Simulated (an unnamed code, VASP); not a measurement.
# Si in VASP and in the unnamed code

```
Si
1.0
     3.81951    0.00000    0.00000
     0.00000    3.81951    0.00000
     0.00000    0.00000   21.06453
Si
5
Direct
  0.00000 0.50000 0.18989
  0.00000 0.00000 0.25400
  0.50000 0.00000 0.32028
  0.50000 0.50000 0.38285
  0.62500 0.62500 0.49536
```

Alike in both runs: task single point; functional LDA; k mesh 7 × 7 × 1; occupations gaussian, width 0.05 eV; collinear spin.

|  | VASP | unnamed code |
| --- | --- | --- |
| version | VASP 6.6.1 | unnamed code |
| potentials or method | VASP PAW LDA potentials, release 64 (Si), cutoff 520 eV | scalar-relativistic, plane waves, PAW |
| valence electrons in the cell | 20 | 20 |

|  | VASP | unnamed code | unnamed code less VASP |
| --- | --- | --- | --- |
| gap on the k mesh at the Fermi level (eV) | none | none | - |
| rms of the force components (eV/Å) | 0.461 | 0.461 | -0.0002 |
| net moment per atom (μB) | 0.00 | 0.00 | 0.000 |

LDA's correlation is that of Perdew and Zunger in VASP and of Perdew and Wang (1992) in the unnamed code. Atom by atom the forces differ by 0.001 eV/Å (rms over components). A gap of «none» marks a metal or a gap that the smearing closes. The unnamed code's warnings: seeded moment not kept.

How long it took:

- unnamed code: 43 s of wall time on 1 thread of an Arm Neoverse V1, started by `dft run input.yaml --threads 1 --pin off --max-ram 3072MiB --backend cpu --events-out ev --progress --plain --runs-dir out`.

Each time is that of a single run on a shared host, so it is rough. A run may also have computed things that aren't shown. The unnamed code was a development build.
